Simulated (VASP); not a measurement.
# Fe5Pt in VASP: a series of runs

Runs on Fe5Pt. Level: PBE. Tasks: single point, relaxation of cell and atoms.

All numbers are computed with VASP 6.6.1; they aren't measurements. Logs are shortened: lines on timing, memory, paths and dates and some standing lists are left out, and cuts for length are marked.

### 1 The cell of the first run

Symmetry: P3m1, No. 156, trigonal system. The conventional cell has a = 2.590 Å, b = 2.590 Å, c = 12.527 Å, α = 90.00°, β = 90.00°, γ = 120.00°. Within 3.4 Å of Fe (site symmetry 3m) lie 9 Fe at 2.59 to 2.60 Å and 3 Pt at 2.70 Å. Within 3.2 Å of Fe (site symmetry 3m) lie 12 Fe at 2.46 to 2.59 Å. Fe (site symmetry 3m) has 9 Fe at 2.50 to 2.59 Å and 3 Pt at 2.68 Å within 3.3 Å. Within 3.3 Å of Fe (site symmetry 3m) lie 12 Fe at 2.47 to 2.60 Å. Within 3.2 Å of Fe (site symmetry 3m) lie 12 Fe at 2.46 to 2.59 Å. Within 3.4 Å of Pt (site symmetry 3m) lie 6 Pt at 2.59 Å and 6 Fe at 2.68 to 2.70 Å.

### 2 Single point, PBE, collinear spin, ferrimagnetic start

INCAR

```
ALGO = Normal ; EDIFF = 1E-6
ENCUT = 520 ; GGA = PE
ISIF = 2 ; ISMEAR = 0
ISPIN = 2 ; LASPH = T
LCHARG = F ; LMAXMIX = 4
LORBIT = 11 ; LREAL = F
LWAVE = F ; MAGMOM = 4 -4 -4 4 4 0
NBANDS = 38 ; NELM = 150
PREC = Accurate ; SIGMA = 0.1
```

KPOINTS

```
k-points
0
Gamma
  6 6 2
```

POSCAR

```
Fe5Pt
1.0
    2.5901062862      0.0000000029      0.0000000000
   -1.2950531456      2.2430978409      0.0000000000
    0.0000000000      0.0000000000     12.5273300071
Fe Pt
5 1
Direct
    0.3333333333      0.6666666667      0.6765117960
    0.3333333333      0.6666666667      0.0030949054
    0.3333333333      0.6666666667      0.3188678547
    0.6666666667      0.3333333333      0.8459885913
    0.6666666667      0.3333333333      0.1586907261
    0.6666666667      0.3333333333      0.4968461265
```

Potentials or basis: VASP PAW PBE potentials, release 64 (Fe, Pt).

Command:

```sh
$ cat potpaw_PBE.64/Fe/POTCAR potpaw_PBE.64/Pt/POTCAR > POTCAR
$ mpirun -np 1 vasp_std > vasp.out
```

OUTCAR:

```text
EDIFF = 1E-6
   ENCUT = 520
   GGA = PE
   ISIF = 2
   ISMEAR = 0
   ISPIN = 2
   LASPH = T
   LORBIT = 11
   LREAL = F
   NELM = 150
   PREC = Accurate

 ion  position               nearest neighbor table
   1  0.333  0.667  0.677-   4 2.60   4 2.60   4 2.60   6 2.70   6 2.70   6 2.70
   2  0.333  0.667  0.003-   5 2.46   5 2.46   5 2.46   4 2.47   4 2.47   4 2.47
   3  0.333  0.667  0.319-   5 2.50   5 2.50   5 2.50   6 2.68   6 2.68   6 2.68
   4  0.667  0.333  0.846-   2 2.47   2 2.47   2 2.47   1 2.60   1 2.60   1 2.60
   5  0.667  0.333  0.159-   2 2.46   2 2.46   2 2.46   3 2.50   3 2.50   3 2.50
   6  0.667  0.333  0.497-   3 2.68   3 2.68   3 2.68   1 2.70   1 2.70   1 2.70

  LATTYP: Found a hexagonal cell.
 ALAT       =     2.5901062862
 C/A-ratio  =     4.8366084720

  Lattice vectors:

 A1 = (   2.5901062862,   0.0000000029,   0.0000000000)
 A2 = (  -1.2950531456,   2.2430978409,   0.0000000000)
 A3 = (   0.0000000000,   0.0000000000,  12.5273300071)

Analysis of symmetry for initial positions (statically):
=====================================================================
 Subroutine PRICEL returns:
 Original cell was already a primitive cell.

 Routine SETGRP: Setting up the symmetry group for a
 hexagonal supercell.

 Subroutine GETGRP returns: Found  6 space group operations
 (whereof  6 operations were pure point group operations)
 out of a pool of 24 trial point group operations.

The static configuration has the point symmetry C_3v.

Analysis of symmetry for dynamics (positions and initial velocities):
=====================================================================
 Subroutine PRICEL returns:
 Original cell was already a primitive cell.

 Routine SETGRP: Setting up the symmetry group for a
 hexagonal supercell.

 Subroutine GETGRP returns: Found  6 space group operations
 (whereof  6 operations were pure point group operations)
 out of a pool of 24 trial point group operations.

The dynamic configuration has the point symmetry C_3v.

Analysis of structural, dynamic, and magnetic symmetry:
=====================================================================
 Subroutine PRICEL returns:
 Original cell was already a primitive cell.

 Routine SETGRP: Setting up the symmetry group for a
 hexagonal supercell.

 Subroutine GETGRP returns: Found  6 space group operations
 (whereof  6 operations were pure point group operations)
 out of a pool of 24 trial point group operations.

The overall configuration has the point symmetry C_3v.

 Subroutine INISYM returns: Found  6 space group operations
 (whereof  6 operations are pure point group operations),
 and found     1 'primitive' translations

----------------------------------------------------------------------------------------

                                     Primitive cell

  volume of cell :      72.7821

  direct lattice vectors                    reciprocal lattice vectors
     2.590106286  0.000000003  0.000000000     0.386084542  0.222906015  0.000000000
    -1.295053146  2.243097841  0.000000000    -0.000000000  0.445812029  0.000000000
     0.000000000  0.000000000 12.527330007     0.000000000  0.000000000  0.079825470

  length of vectors
     2.590106286  2.590106286 12.527330007     0.445812029  0.445812029  0.079825470

  position of ions in fractional coordinates (direct lattice)
     0.333333333  0.666666667  0.676511796
     0.333333333  0.666666667  0.003094905
     0.333333333  0.666666667  0.318867855
     0.666666667  0.333333333  0.845988591
     0.666666667  0.333333333  0.158690726
     0.666666667  0.333333333  0.496846127

  ion indices of the primitive-cell ions
   primitive index   ion index
                 1           1
                 2           2
                 3           3
                 4           4
                 5           5
                 6           6

----------------------------------------------------------------------------------------

 KPOINTS: k-points
[... 33 lines left out ...]
  0.166667 -0.000000  0.500000      6.000000
  0.333333  0.000000  0.500000      6.000000
  0.500000 -0.000000  0.500000      3.000000
  0.166667  0.166667  0.500000      6.000000
  0.333333  0.166667  0.500000     12.000000
  0.333333  0.333333  0.500000      2.000000
   k-points           NKPTS =     14   k-points in BZ     NKDIM =     14   number of bands    NBANDS=     38
   number of dos      NEDOS =    301   number of ions     NIONS =      6
   total plane-waves  NPLWV =  38400
   dimension x,y,z NGX =    20 NGY =   20 NGZ =   96
   dimension x,y,z NGXF=    40 NGYF=   40 NGZF=  192
   ions per type =               5   1
   NGX,Y,Z   is equivalent  to a cutoff of  12.84, 12.84, 12.74 a.u.
   NGXF,Y,Z  is equivalent  to a cutoff of  25.67, 25.67, 25.48 a.u.
 SYSTEM =  unknown system
   PREC   = accura    normal or accurate (medium, high low for compatibility)
   ISTART =      0    job   : 0-new  1-cont  2-samecut
   ICHARG =      2    charge: 1-file 2-atom 10-const
   ISPIN  =      2    spin polarized calculation?
   LNONCOLLINEAR =      F non collinear calculations
   LSORBIT =      F    spin-orbit coupling
   LASPH  =      T    aspherical Exc in radial PAW
   ENCUT  =  520.0 eV  38.22 Ry    6.18 a.u.   4.82  4.82 23.29*2*pi/ulx,y,z
   NELM   =    150;   NELMIN=  2; NELMDL= -5     # of ELM steps
   EDIFF  = 0.1E-05   stopping-criterion for ELM
   LREAL  =      F    real-space projection
   EDIFFG = 0.1E-04   stopping-criterion for IOM
   NSW    =      0    number of steps for IOM
   IBRION =     -1    ionic relax: 0-MD 1-quasi-New 2-CG
   NFREE  =      0    steps in history (QN), initial steepest desc. (CG)
   ISIF   =      2    stress and relaxation
   ISYM   =      2    0-nonsym 1-usesym 2-fastsym
   POTIM  = 0.5000    time-step for ionic-motion
   TEBEG  =    0.0;   TEEND  =   0.0 temperature during run
   PSTRESS=    0.0 pullay stress
   NELECT =      50.0000    total number of electrons
   NUPDOWN=      -1.0000    fix difference up-down
   EMIN   =  10.00;   EMAX   =-10.00  energy-range for DOS
   EFERMI =   0.00;   METHOD = LEGACY
   ISMEAR =     0;   SIGMA  =   0.10  broadening in eV -4-tet -1-fermi 0-gaus
   EFERMI_NEDOS =   21; number of points for ismear=-14 and -15
   IALGO  =     38    algorithm
   IMIX   =      4    mixing-type and parameters
     AMIX     =   0.40;   BMIX     =  1.00
     AMIX_MAG =   1.60;   BMIX_MAG =  1.00
  volume/ion in A,a.u.               =      12.13        81.86
  Fermi-wavevector in a.u.,A,eV,Ry     =   1.444519  2.729746 28.390412  2.086636
  Thomas-Fermi vector in A             =   2.562805
   LORBIT       =     11    0 simple, 1 ext, 2 COOP (PROOUT), +10 PAW based schemes
   GGA     = PE    functional components
   LHFCALC =     F    Hartree Fock is set to
   AEXX    =    0.0000 exact exchange contribution
   IVDW    =     0    specifies the selected vdW correction
   LEPSILON=     F    determine dielectric tensor
   LRPA    =     F    only Hartree local field effects (RPA)
 spin polarized calculation
 Gauss-broadening in eV      SIGMA  =   0.10
  energy-cutoff  :      520.00
  volume of cell :       72.78
 maximum number of plane-waves:      1986
 NGX is ok and might be reduce to    20
   NGX =  9   NGY =  9   NGZ = 47

 number of electron      50.0000000 magnetization       2.0294144

 Free energy of the ion-electron system (eV)
  ---------------------------------------------------
  ext. energy  EPLUGINS =         0.00000000
  ---------------------------------------------------
  free energy    TOTEN  =       -46.58401416 eV

  energy without entropy =      -46.55276325  energy(sigma->0) =      -46.56838870

 E-fermi :   7.1509     XC(G=0): -13.1178

 val. band max:        7.1183782561   @ k =   0.0000   0.0000   0.5000
 cond. band min:       7.1553471219   @ k =   0.0000   0.0000   0.0000
 fundamental gap:      0.0369688657
 Fermi energy:         7.1508653261

 spin component 1

 k-point     1 :       0.0000    0.0000    0.0000
  band No.  band energies     occupation
      1      -2.9266      1.00000
      2      -0.9544      1.00000
      3      -0.2483      1.00000
      4       0.3892      1.00000
      5       1.9073      1.00000
      6       2.3937      1.00000
[... 549 lines left out ...]
     36      12.7011      0.00000
     37      13.1523      0.00000
 Fermi energy:         7.1508653261

 spin component 2

 k-point     1 :       0.0000    0.0000    0.0000
  band No.  band energies     occupation
      1      -2.9231      1.00000
      2      -0.9478      1.00000
      3      -0.1739      1.00000
      4       0.3692      1.00000
      5       2.0898      1.00000
      6       2.3589      1.00000
[... 549 lines left out ...]
     36      13.0005      0.00000
     37      13.2743      0.00000
 [bands above 37 left out]

------------------------ aborting loop because EDIFF is reached ----------------------------------------

  FORCE on cell =-STRESS in cart. coord.  units (eV):
  Direction    XX          YY          ZZ          XY          YZ          ZX
  --------------------------------------------------------------------------------------
  -------------------------------------------------------------------------------------
  Total        0.0005755      0.0005755     -0.1105763      0.0000000      0.0000000      0.0000000
  in kB        0.0126692      0.0126692     -2.4341557      0.0000000      0.0000000      0.0000000
  external PRESSURE =      -0.8029391 kB  Pullay stress =       0.0000000 kB

 VOLUME and BASIS-vectors are now :
 -----------------------------------------------------------------------------
  energy-cutoff  :      520.00
  volume of cell :       72.78
      direct lattice vectors                 reciprocal lattice vectors
     2.590106286  0.000000003  0.000000000     0.386084542  0.222906015  0.000000000
    -1.295053146  2.243097841  0.000000000    -0.000000000  0.445812029  0.000000000
     0.000000000  0.000000000 12.527330007     0.000000000  0.000000000  0.079825470

 POSITION                                       TOTAL-FORCE (eV/Angst)
 -----------------------------------------------------------------------------------
     -0.00000      1.49540      8.47489        -0.000000      0.000000      0.010109
     -0.00000      1.49540      0.03877         0.000000      0.000000      0.026583
     -0.00000      1.49540      3.99456        -0.000000      0.000000     -0.004964
      1.29505      0.74770     10.59798         0.000000      0.000000     -0.020138
      1.29505      0.74770      1.98797         0.000000     -0.000000     -0.016863
      1.29505      0.74770      6.22416        -0.000000      0.000000      0.005273
 -----------------------------------------------------------------------------------
    total drift:                                0.000000     -0.000000      0.000060

  FREE ENERGIE OF THE ION-ELECTRON SYSTEM (eV)
  ---------------------------------------------------
  free  energy   TOTEN  =       -46.5840141608 eV

  energy  without entropy=      -46.5527632451  energy(sigma->0) =      -46.56838870

 total charge

# of ion       s       p       d       tot
------------------------------------------
    1        0.447   0.460   6.191   7.099
    2        0.489   0.542   6.232   7.263
    3        0.459   0.490   6.209   7.158
    4        0.475   0.500   6.215   7.190
    5        0.484   0.537   6.228   7.249
    6        0.763   0.783   8.112   9.658
--------------------------------------------------
tot          3.118   3.312  39.189  45.618

 magnetization (x)

# of ion       s       p       d       tot
------------------------------------------
    1       -0.002  -0.018   2.543   2.523
    2       -0.008  -0.022  -1.664  -1.694
    3       -0.008  -0.003  -2.306  -2.317
    4       -0.003  -0.021   1.894   1.870
    5        0.009   0.025   1.614   1.649
    6       -0.002  -0.001   0.002  -0.001
--------------------------------------------------
tot         -0.014  -0.039   2.082   2.030
```

Run time: 2.9 min. Hardware: 1 thread of Intel Xeon Platinum 8488C (Sapphire Rapids), shared host; peak memory 0.25 GiB.

What came out:

```
Free energy                                           : -46.5840 eV
Pressure                                              : -0.1 GPa
Largest force                                         : 0.027 eV/Å
Band gap on the k mesh                                : zero (filled and empty bands overlap)
Net moment                                            : 2.03 μB per cell
Site moments                                          : Fe +2.52, -1.69, -2.32, +1.87, +1.65; Pt -0.00 μB
Valence electrons inside the program's atomic spheres : Fe 7.10, 7.26, 7.16, 7.19, 7.25; Pt 9.66
```

Forces in eV/Å, atoms in the order of the input:
```
Fe   0.000  0.000  0.010
Fe   0.000  0.000  0.027
Fe   0.000  0.000 -0.005
Fe   0.000  0.000 -0.020
Fe   0.000  0.000 -0.017
Pt   0.000  0.000  0.005
```

Caveat: the k points lie up to 0.47 Å⁻¹ apart, too coarse for converged energies and pressures of a metal; spin-orbit coupling is left out, which moves the levels of the heavy elements.

### 3 Relaxation of cell and atoms, PBE, collinear spin, ferrimagnetic start

INCAR

```
SYSTEM = Fe5Pt
PREC = Accurate ; ENCUT = 600
EDIFF = 1E-6 ; ISMEAR = 0
SIGMA = 0.1 ; LREAL = .False.
LASPH = .True. ; NELM = 150
ALGO = Normal ; ISIF = 3
LWAVE = .False. ; LCHARG = .False.
ISPIN = 2 ; MAGMOM = 4 -4 -4 4 4 0
LORBIT = 11 ; LMAXMIX = 4
GGA = PE ; IBRION = 2
NSW = 90 ; EDIFFG = -0.04
```

KPOINTS

```
regular mesh
0
Gamma
  6 6 2
  0 0 0
```

POSCAR

```
Fe5Pt
1.0
    2.5449497500      0.0000000000      0.0000000000
   -1.2724748800      2.2039911400      0.0000000000
    0.0000000000      0.0000000000     12.9704963800
Fe Pt
5 1
Direct
    0.3333333300      0.6666666700      0.6666666700
    0.3333333300      0.6666666700      0.0000000000
    0.3333333300      0.6666666700      0.3333333300
    0.6666666700      0.3333333300      0.8333333300
    0.6666666700      0.3333333300      0.1666666700
    0.6666666700      0.3333333300      0.5000000000
```

Potentials or basis: VASP PAW PBE potentials, release 64 (Fe, Pt).

Command:

```sh
$ cat potpaw_PBE.64/Fe/POTCAR potpaw_PBE.64/Pt/POTCAR > POTCAR
$ mpirun -np 1 vasp_std > vasp.out
```

Wall time 22 min (1 thread of Intel Xeon Platinum 8488C (Sapphire Rapids), shared host); peak memory 0.27 GiB.

It converged, with:

* Free energy: -46.5822 eV
* Relaxed volume: 12.12 Å³/atom
* Relaxed cell: a = 2.590 Å, b = 2.590 Å, c = 12.515 Å, α = 90.00°, β = 90.00°, γ = 120.00°
* Space group after relaxing (to 0.1 Å): P3m1 (No. 156)
* Energy gained by relaxing: 50.1 meV/atom
* Ionic steps: 12
* Pressure after relaxing: 0.0 GPa
* Largest force after relaxing: 0.013 eV/Å
* Band gap on the k mesh: zero (filled and empty bands overlap)
* Net moment: 2.03 μB per cell
* Site moments: Fe +2.52, -1.68, -2.32, +1.87, +1.64; Pt -0.00 μB
* Valence electrons inside the program's atomic spheres: Fe 7.10, 7.27, 7.16, 7.19, 7.25; Pt 9.66

Forces in eV/Å, atoms in the order of the input:
```
Fe   0.000  0.000  0.003
Fe   0.000  0.000  0.003
Fe   0.000  0.000 -0.013
Fe   0.000  0.000  0.002
Fe   0.000  0.000  0.003
Pt   0.000  0.000  0.001
```

The path:
```
step  energy change (eV)  largest force (eV/Å)  pressure (GPa)  volume (Å³)
   1              0.0000                1.1384            6.15        72.75
   2             -0.0815                0.4783           -7.59        77.72
   3             -0.1305                0.7086           -2.98        75.73
   4             -0.2062                0.5200           -1.61        74.42
   5             -0.2482                0.5362            0.88        72.54
   6             -0.2860                0.3511            0.43        72.66
   7             -0.2920                0.2842            0.22        72.72
   8             -0.2997                0.0652           -0.56        72.98
   9             -0.2997                0.0511           -0.62        73.00
  10             -0.2994                0.0751            0.88        72.39
  11             -0.3004                0.0417            0.05        72.72
  12             -0.3006                0.0126            0.02        72.72
```

Final structure:
```cif
data_structure
_symmetry_space_group_name_H-M 'P 1'
_symmetry_Int_Tables_number 1
_cell_length_a 2.5903
_cell_length_b 2.5903
_cell_length_c 12.5147
_cell_angle_alpha 90.000
_cell_angle_beta 90.000
_cell_angle_gamma 120.000
_cell_volume 72.72
loop_
_atom_site_label
_atom_site_type_symbol
_atom_site_fract_x
_atom_site_fract_y
_atom_site_fract_z
_atom_site_occupancy
Fe1 Fe 0.33333 0.66667 0.67658 1
Fe2 Fe 0.33333 0.66667 0.00323 1
Fe3 Fe 0.33333 0.66667 0.31883 1
Fe4 Fe 0.66667 0.33333 0.84593 1
Fe5 Fe 0.66667 0.33333 0.15851 1
Pt1 Pt 0.66667 0.33333 0.49691 1
```

Levels at points of the mesh, in eV from the Fermi level:
Spin up:
```tsv
k point	band 24	band 25	band 26	band 27	band 28	band 29	band 30	band 31
(0.00, 0.00, 0.00)	-1.25	-1.07	-1.02	-1.02	-0.21	-0.21	0.07	0.08
(0.50, 0.00, 0.00)	0.29	0.50	0.53	0.70	0.73	1.09	1.11	1.55
(0.00, 0.00, 0.50)	-1.23	-1.05	-1.05	-0.91	-0.36	-0.20	-0.20	0.08
(0.50, 0.00, 0.50)	-0.20	-0.06	0.57	0.69	1.06	1.38	1.55	1.71
```
Spin down:
```csv
k point,band 21,band 22,band 23,band 24,band 25,band 26,band 27,band 28
"(0.00, 0.00, 0.00)",-1.14,-1.14,-0.83,-0.26,-0.26,-0.04,-0.04,0.00
"(0.50, 0.00, 0.00)",-0.32,0.31,0.57,0.64,0.74,0.79,0.84,1.22
"(0.00, 0.00, 0.50)",-1.12,-1.08,-0.82,-0.29,-0.29,-0.26,-0.03,-0.03
"(0.50, 0.00, 0.50)",-0.33,-0.13,0.20,0.24,0.70,0.76,1.53,1.56
```

Caveat: the k points lie up to 0.47 Å⁻¹ apart in the final cell, too coarse for converged energies and pressures of a metal; spin-orbit coupling is left out, which moves the levels of the heavy elements.
